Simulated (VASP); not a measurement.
# RbCl (Fm-3m) in VASP: further runs

RbCl is run at these levels: LDA; tasks: single point, relaxation of cell and atoms.

Everything below comes from runs of VASP 6.6.1. Logs are shortened: lines on timing, memory, paths and dates and some standing lists are left out, and cuts for length are marked.

**1. The cell of the first run**

The structure is cubic, space group Fm-3m (No. 225). The conventional cell has a = 6.377 Å, b = 6.377 Å, c = 6.377 Å, α = 90.00°, β = 90.00°, γ = 90.00°. Within 4.2 Å of Rb (site symmetry m-3m) lie 6 Cl at 3.19 Å. Within 4.2 Å of Cl (site symmetry m-3m) lie 6 Rb at 3.19 Å.

**2. Single point, LDA**

The input, INCAR:

```
ALGO = Normal
EDIFF = 1E-6
ENCUT = 500
GGA = CA
GGA_COMPAT = False
ISIF = 2
ISMEAR = 0
LASPH = True
LCHARG = False
LREAL = False
LWAVE = False
NBANDS = 15
NELM = 120
PREC = Accurate
SIGMA = 0.05
```

The input, KPOINTS:

```
k-points
0
Gamma
  8 8 8
```

The input, POSCAR:

```
RbCl
1.0
    0.0000000000      3.1885412233      3.1885412233
    3.1885412233      0.0000000000      3.1885412233
    3.1885412233      3.1885412233      0.0000000000
Rb Cl
1 1
Direct
    0.0000000000      0.0000000000      0.0000000000
    0.5000000000      0.5000000000      0.5000000000
```

Potentials or basis: VASP PAW LDA potentials, release 64 (Rb_sv, Cl).

Started as:

```
$ cat potpaw_LDA.64/Rb_sv/POTCAR potpaw_LDA.64/Cl/POTCAR > POTCAR
$ mpirun -np 1 vasp_std > vasp.out
```

OUTCAR:

```text
EDIFF = 1E-6
   ENCUT = 500
   GGA = CA
   ISIF = 2
   ISMEAR = 0
   LASPH = True
   LREAL = False
   NELM = 120
   PREC = Accurate

 ion  position               nearest neighbor table
   1  0.000  0.000  0.000-   2 3.19   2 3.19   2 3.19   2 3.19   2 3.19   2 3.19
   2  0.500  0.500  0.500-   1 3.19   1 3.19   1 3.19   1 3.19   1 3.19   1 3.19

  LATTYP: Found a face centered cubic cell.
 ALAT       =     6.3770824466

  Lattice vectors:

 A1 = (   0.0000000000,   3.1885412233,   3.1885412233)
 A2 = (   3.1885412233,   0.0000000000,   3.1885412233)
 A3 = (   3.1885412233,   3.1885412233,   0.0000000000)

Analysis of symmetry for initial positions (statically):
=====================================================================
 Subroutine PRICEL returns:
 Original cell was already a primitive cell.

 Routine SETGRP: Setting up the symmetry group for a
 face centered cubic supercell.

 Subroutine GETGRP returns: Found 48 space group operations
 (whereof 48 operations were pure point group operations)
 out of a pool of 48 trial point group operations.

The static configuration has the point symmetry O_h .

Analysis of symmetry for dynamics (positions and initial velocities):
=====================================================================
 Subroutine PRICEL returns:
 Original cell was already a primitive cell.

 Routine SETGRP: Setting up the symmetry group for a
 face centered cubic supercell.

 Subroutine GETGRP returns: Found 48 space group operations
 (whereof 48 operations were pure point group operations)
 out of a pool of 48 trial point group operations.

The dynamic configuration has the point symmetry O_h .

 Subroutine INISYM returns: Found 48 space group operations
 (whereof 48 operations are pure point group operations),
 and found     1 'primitive' translations

----------------------------------------------------------------------------------------

                                     Primitive cell

  volume of cell :      64.8345

  direct lattice vectors                    reciprocal lattice vectors
     0.000000000  3.188541223  3.188541223    -0.156811521  0.156811521  0.156811521
     3.188541223  0.000000000  3.188541223     0.156811521 -0.156811521  0.156811521
     3.188541223  3.188541223  0.000000000     0.156811521  0.156811521 -0.156811521

  length of vectors
     4.509278242  4.509278242  4.509278242     0.271605522  0.271605522  0.271605522

  position of ions in fractional coordinates (direct lattice)
     0.000000000  0.000000000  0.000000000
     0.500000000  0.500000000  0.500000000

  ion indices of the primitive-cell ions
   primitive index   ion index
                 1           1
                 2           2

----------------------------------------------------------------------------------------

 KPOINTS: k-points

Automatic generation of k-mesh.
 Grid dimensions read from file:
 generate k-points for:    8    8    8

 Generating k-lattice:

  Cartesian coordinates                     Fractional coordinates (reciprocal lattice)
    -0.019601440  0.019601440  0.019601440     0.125000000  0.000000000  0.000000000
     0.019601440 -0.019601440  0.019601440     0.000000000  0.125000000  0.000000000
     0.019601440  0.019601440 -0.019601440     0.000000000  0.000000000  0.125000000

  Length of vectors
     0.033950690  0.033950690  0.033950690

  Shift w.r.t. Gamma in fractional coordinates (k-lattice)
     0.000000000  0.000000000  0.000000000

 Subroutine IBZKPT returns following result:
 ===========================================

 Found     29 irreducible k-points:

 Following reciprocal coordinates:
            Coordinates               Weight
  0.000000  0.000000  0.000000      1.000000
  0.125000  0.000000  0.000000      8.000000
  0.250000  0.000000  0.000000      8.000000
  0.375000  0.000000  0.000000      8.000000
  0.500000  0.000000  0.000000      4.000000
  0.125000  0.125000  0.000000      6.000000
[... 16 lines left out ...]
  0.500000  0.250000  0.125000     48.000000
 -0.375000  0.250000  0.125000     24.000000
 [... further k-points ...]
   k-points           NKPTS =     29   k-points in BZ     NKDIM =     29   number of bands    NBANDS=     15
   number of dos      NEDOS =    301   number of ions     NIONS =      2
   total plane-waves  NPLWV =  46656
   dimension x,y,z NGX =    36 NGY =   36 NGZ =   36
   dimension x,y,z NGXF=    72 NGYF=   72 NGZF=   72
   ions per type =               1   1
   NGX,Y,Z   is equivalent  to a cutoff of  13.27, 13.27, 13.27 a.u.
   NGXF,Y,Z  is equivalent  to a cutoff of  26.54, 26.54, 26.54 a.u.
 SYSTEM =  unknown system
   PREC   = accura    normal or accurate (medium, high low for compatibility)
   ISTART =      0    job   : 0-new  1-cont  2-samecut
   ICHARG =      2    charge: 1-file 2-atom 10-const
   ISPIN  =      1    spin polarized calculation?
   LNONCOLLINEAR =      F non collinear calculations
   LSORBIT =      F    spin-orbit coupling
   LASPH  =      T    aspherical Exc in radial PAW
   ENCUT  =  500.0 eV  36.75 Ry    6.06 a.u.   8.22  8.22  8.22*2*pi/ulx,y,z
   NELM   =    120;   NELMIN=  2; NELMDL= -5     # of ELM steps
   EDIFF  = 0.1E-05   stopping-criterion for ELM
   LREAL  =      F    real-space projection
   EDIFFG = 0.1E-04   stopping-criterion for IOM
   NSW    =      0    number of steps for IOM
   IBRION =     -1    ionic relax: 0-MD 1-quasi-New 2-CG
   NFREE  =      0    steps in history (QN), initial steepest desc. (CG)
   ISIF   =      2    stress and relaxation
   ISYM   =      2    0-nonsym 1-usesym 2-fastsym
   POTIM  = 0.5000    time-step for ionic-motion
   TEBEG  =    0.0;   TEEND  =   0.0 temperature during run
   PSTRESS=    0.0 pullay stress
   NELECT =      16.0000    total number of electrons
   NUPDOWN=      -1.0000    fix difference up-down
   EMIN   =  10.00;   EMAX   =-10.00  energy-range for DOS
   EFERMI =   0.00;   METHOD = LEGACY
   ISMEAR =     0;   SIGMA  =   0.05  broadening in eV -4-tet -1-fermi 0-gaus
   EFERMI_NEDOS =   21; number of points for ismear=-14 and -15
   IALGO  =     38    algorithm
   IMIX   =      4    mixing-type and parameters
     AMIX     =   0.40;   BMIX     =  1.00
     AMIX_MAG =   1.60;   BMIX_MAG =  1.00
  volume/ion in A,a.u.               =      32.42       218.76
  Fermi-wavevector in a.u.,A,eV,Ry     =   1.026864  1.940491 14.346650  1.054449
  Thomas-Fermi vector in A             =   2.160779
   LORBIT       =      0    0 simple, 1 ext, 2 COOP (PROOUT), +10 PAW based schemes
   GGA     = CA    functional components
   LHFCALC =     F    Hartree Fock is set to
   AEXX    =    0.0000 exact exchange contribution
   IVDW    =     0    specifies the selected vdW correction
   LEPSILON=     F    determine dielectric tensor
   LRPA    =     F    only Hartree local field effects (RPA)
 non-spin polarized calculation
 Gauss-broadening in eV      SIGMA  =   0.05
  energy-cutoff  :      500.00
  volume of cell :       64.83
 maximum number of plane-waves:      1676
 NGX is ok and might be reduce to    36

 number of electron      15.9999998 magnetization

 Free energy of the ion-electron system (eV)
  ---------------------------------------------------
  ext. energy  EPLUGINS =         0.00000000
  ---------------------------------------------------
  free energy    TOTEN  =        -7.26742768 eV

  energy without entropy =       -7.26742768  energy(sigma->0) =       -7.26742768

 E-fermi :  -1.4379     XC(G=0):  -8.2921

 val. band max:       -1.7581580900   @ k =   0.0000   0.0000   0.0000
 cond. band min:       3.0977395233   @ k =   0.0000   0.0000   0.0000
 fundamental gap:      4.8558976132
 Fermi energy:        -1.4378744585

 k-point     1 :       0.0000    0.0000    0.0000
  band No.  band energies     occupation
      1     -25.3396      2.00000
      2     -13.7551      2.00000
      3      -9.4531      2.00000
      4      -9.4531      2.00000
      5      -9.4531      2.00000
      6      -1.7582      2.00000
      7      -1.7582      2.00000
      8      -1.7582      2.00000
      9       3.0977      0.00000
     10       5.9885      0.00000
     11       5.9885      0.00000
     12       5.9885      0.00000
     13       7.1046      0.00000
     14       7.1046      0.00000
     15      10.0905      0.00000

 k-point     2 :       0.1250    0.0000    0.0000
  band No.  band energies     occupation
      1     -25.3355      2.00000
      2     -13.7711      2.00000
      3      -9.4554      2.00000
      4      -9.4554      2.00000
      5      -9.4446      2.00000
      6      -1.9608      2.00000
      7      -1.8307      2.00000
      8      -1.8307      2.00000
      9       3.5138      0.00000
     10       5.8554      0.00000
     11       6.2065      0.00000
     12       6.2065      0.00000
     13       7.3810      0.00000
     14       7.3810      0.00000
     15      10.8011      0.00000

 k-point     3 :       0.2500    0.0000    0.0000
  band No.  band energies     occupation
      1     -25.3257      2.00000
      2     -13.8093      2.00000
      3      -9.4608      2.00000
      4      -9.4608      2.00000
      5      -9.4246      2.00000
      6      -2.3747      2.00000
      7      -1.9971      2.00000
      8      -1.9971      2.00000
      9       4.5063      0.00000
     10       5.7629      0.00000
     11       6.8370      0.00000
     12       6.8370      0.00000
     13       8.1322      0.00000
     14       8.1322      0.00000
     15      12.2175      0.00000
[... 343 lines left out ...]
 k-point    23 :       0.5000    0.2500    0.1250
  band No.  band energies     occupation
      1     -25.3110      2.00000
      2     -13.8039      2.00000
      3      -9.6021      2.00000
      4      -9.5362      2.00000
      5      -9.4392      2.00000
      6      -2.5538      2.00000
      7      -2.1560      2.00000
      8      -1.9856      2.00000
      9       5.3761      0.00000
     10       5.8026      0.00000
     11       7.9879      0.00000
     12       8.2204      0.00000
     13       8.9082      0.00000
     14       9.4571      0.00000
     15      10.4234      0.00000

 k-point    24 :      -0.3750    0.2500    0.1250
  band No.  band energies     occupation
      1     -25.3078      2.00000
      2     -13.8060      2.00000
      3      -9.6034      2.00000
      4      -9.5798      2.00000
      5      -9.4315      2.00000
      6      -2.5672      2.00000
      7      -2.1347      2.00000
      8      -2.1072      2.00000
      9       5.8056      0.00000
     10       5.9733      0.00000
     11       8.1171      0.00000
     12       8.2859      0.00000
     13       9.1201      0.00000
     14      10.2525      0.00000
     15      10.3132      0.00000

 [... further k-points ...]

------------------------ aborting loop because EDIFF is reached ----------------------------------------

  FORCE on cell =-STRESS in cart. coord.  units (eV):
  Direction    XX          YY          ZZ          XY          YZ          ZX
  --------------------------------------------------------------------------------------
  -------------------------------------------------------------------------------------
  Total        0.0178289      0.0178289      0.0178289      0.0000000     -0.0000000      0.0000000
  in kB        0.4405853      0.4405853      0.4405853      0.0000000     -0.0000000      0.0000000
  external PRESSURE =       0.4405853 kB  Pullay stress =       0.0000000 kB

 VOLUME and BASIS-vectors are now :
 -----------------------------------------------------------------------------
  energy-cutoff  :      500.00
  volume of cell :       64.83
      direct lattice vectors                 reciprocal lattice vectors
     0.000000000  3.188541223  3.188541223    -0.156811521  0.156811521  0.156811521
     3.188541223  0.000000000  3.188541223     0.156811521 -0.156811521  0.156811521
     3.188541223  3.188541223  0.000000000     0.156811521  0.156811521 -0.156811521

 POSITION                                       TOTAL-FORCE (eV/Angst)
 -----------------------------------------------------------------------------------
      0.00000      0.00000      0.00000        -0.000000     -0.000000     -0.000000
      3.18854      3.18854      3.18854         0.000000      0.000000      0.000000
 -----------------------------------------------------------------------------------
    total drift:                                0.000000      0.000000      0.000000

  FREE ENERGIE OF THE ION-ELECTRON SYSTEM (eV)
  ---------------------------------------------------
  free  energy   TOTEN  =        -7.2674276841 eV

  energy  without entropy=       -7.2674276841  energy(sigma->0) =       -7.26742768
```

Wall time 61 s (1 thread of Intel Xeon 8259CL, shared host); peak memory 0.15 GiB.

Results:

| Item | Value |
| --- | --- |
| Free energy | -7.2674 eV |
| Pressure | 0.0 GPa |
| Band gap on the k mesh | 4.86 eV |

A k mesh can miss the band edges.

**3. Relaxation of cell and atoms, LDA**

This run uses another cell than the first one, of 35.09 Å³/atom.

The input, INCAR:

```
SYSTEM = RbCl
PREC     = Accurate       ! precision mode
ENCUT    = 500            ! plane-wave cutoff, eV
EDIFF    = 1E-7           ! SCF threshold, eV
ISMEAR   = 0              ! smearing method
SIGMA    = 0.02           ! smearing width, eV
LREAL    = .False.        ! projectors in reciprocal space
LASPH    = .True.         ! aspherical terms in the spheres
NELM     = 120            ! most SCF steps
ALGO     = Normal         ! electronic algorithm
ISIF     = 3              ! what is computed and relaxed
LWAVE    = .False.        ! write WAVECAR
LCHARG   = .False.        ! write CHGCAR
IBRION   = 2              ! ionic algorithm
NSW      = 100            ! ionic steps
EDIFFG   = -0.005         ! ionic threshold
GGA_COMPAT= .False.      
NELMIN   = 4
```

The input, KPOINTS:

```
Automatic mesh
0
Gamma
  6 6 6
  0 0 0
```

The input, POSCAR:

```
RbCl
1.0
    0.0000000000      3.2740000000      3.2740000000
    3.2740000000      0.0000000000      3.2740000000
    3.2740000000      3.2740000000      0.0000000000
Rb Cl
1 1
Direct
    0.0000000000      0.0000000000      0.0000000000
    0.5000000000      0.5000000000      0.5000000000
```

Potentials or basis: VASP PAW LDA potentials, release 64 (Rb_sv, Cl).

Started as:

```
$ cat potpaw_LDA.64/Rb_sv/POTCAR potpaw_LDA.64/Cl/POTCAR > POTCAR
$ mpirun -np 1 vasp_std > vasp.out
```

Wall time 92 s (1 thread of Intel Xeon 8259CL, shared host); peak memory 0.15 GiB.

Results (log left out):

| Quantity | Value |
| --- | --- |
| Free energy | -7.2685 eV |
| Relaxed volume | 32.50 Å³/atom |
| Relaxed cell | a = 4.513 Å, b = 4.513 Å, c = 4.513 Å, α = 60.00°, β = 60.00°, γ = 60.00° |
| Space group after relaxing (to 0.1 Å) | Fm-3m (No. 225) |
| Energy gained by relaxing | 12.2 meV/atom |
| Ionic steps | 4 |
| Pressure after relaxing | 0.0 GPa |
| Band gap on the k mesh | 4.85 eV |

Step by step:
```
step  energy change (eV)  largest force (eV/Å)  pressure (GPa)  volume (Å³)
   1              0.0000                0.0000           -1.39        70.19
   2             -0.0198                0.0000           -0.66        67.14
   3             -0.0244                0.0000           -0.04        65.12
   4             -0.0244                0.0000            0.00        64.99
```

Final structure:
```
Rb Cl
1.0
     0.00000    3.19115    3.19115
     3.19115    0.00000    3.19115
     3.19115    3.19115    0.00000
Rb Cl
1 1
Direct
  0.00000 0.00000 0.00000
  0.50000 0.50000 0.50000
```

Levels at points of the mesh, in eV from the valence-band top:
```tsv
k point	band 4	band 5	band 6	band 7	band 8	band 9	band 10	band 11	band 12
(0.00, 0.00, 0.00)	-7.70	-7.70	0.00	0.00	0.00	4.85	7.75	7.75	7.75
(0.50, 0.00, 0.00)	-7.71	-7.64	-1.09	-0.45	-0.45	7.65	7.96	10.24	10.24
(0.50, 0.50, 0.00)	-7.85	-7.85	-0.32	-0.09	-0.09	5.75	8.14	9.79	10.11
```

LDA usually gives volumes a few per cent too small. Zero-point motion and thermal expansion aren't in these numbers.

**4. Relaxation of cell and atoms, LDA**

This run uses another cell than the first one, of 35.09 Å³/atom.

The input, INCAR:

```
SYSTEM = RbCl
  ALGO = Normal
  EDIFF = 1E-7
  EDIFFG = -0.005
  ENCUT = 500
  GGA = CA
  GGA_COMPAT = .False.
  IBRION = 2
  ISIF = 3
  ISMEAR = 0
  LASPH = .True.
  LCHARG = .False.
  LREAL = .False.
  LWAVE = .False.
  NELM = 120
  NELMIN = 4
  NSW = 100
  PREC = Accurate
  SIGMA = 0.02
```

The input, KPOINTS:

```
k-points
0
Gamma
  6 6 6
  0 0 0
```

POSCAR is that of step 3.

Started as:

```
$ cat potpaw_LDA.64/Rb_sv/POTCAR potpaw_LDA.64/Cl/POTCAR > POTCAR
$ mpirun -np 1 vasp_std > vasp.out
```

Run time: 90 s. Hardware: 1 thread of Intel Xeon 8259CL, shared host; peak memory 0.15 GiB.

The run converged. Its results:

| Item | Value |
| --- | --- |
| Free energy | -7.2685 eV |
| Relaxed volume | 32.50 Å³/atom |
| Relaxed cell | a = 4.513 Å, b = 4.513 Å, c = 4.513 Å, α = 60.00°, β = 60.00°, γ = 60.00° |
| Space group after relaxing (to 0.1 Å) | Fm-3m (No. 225) |
| Energy gained by relaxing | 12.2 meV/atom |
| Ionic steps | 4 |
| Pressure after relaxing | 0.0 GPa |
| Band gap on the k mesh | 4.85 eV |

Step by step:
```tsv
step	energy change (eV)	largest force (eV/Å)	pressure (GPa)	volume (Å³)
1	0.0000	0.0000	-1.39	70.19
2	-0.0198	0.0000	-0.66	67.14
3	-0.0244	0.0000	-0.04	65.12
4	-0.0244	0.0000	0.00	64.99
```

Final structure:
```
Rb Cl
1.0
     0.00000    3.19115    3.19115
     3.19115    0.00000    3.19115
     3.19115    3.19115    0.00000
Rb Cl
1 1
Direct
  0.00000 0.00000 0.00000
  0.50000 0.50000 0.50000
```

Levels at points of the mesh, in eV from the valence-band top:
| k point | band 6 | band 7 | band 8 | band 9 | band 10 | band 11 |
| --- | --- | --- | --- | --- | --- | --- |
| (0.00, 0.00, 0.00) | 0.00 | 0.00 | 0.00 | 4.85 | 7.75 | 7.75 |
| (0.50, 0.00, 0.00) | -1.09 | -0.45 | -0.45 | 7.65 | 7.96 | 10.24 |
| (0.50, 0.50, 0.00) | -0.32 | -0.09 | -0.09 | 5.75 | 8.14 | 9.79 |
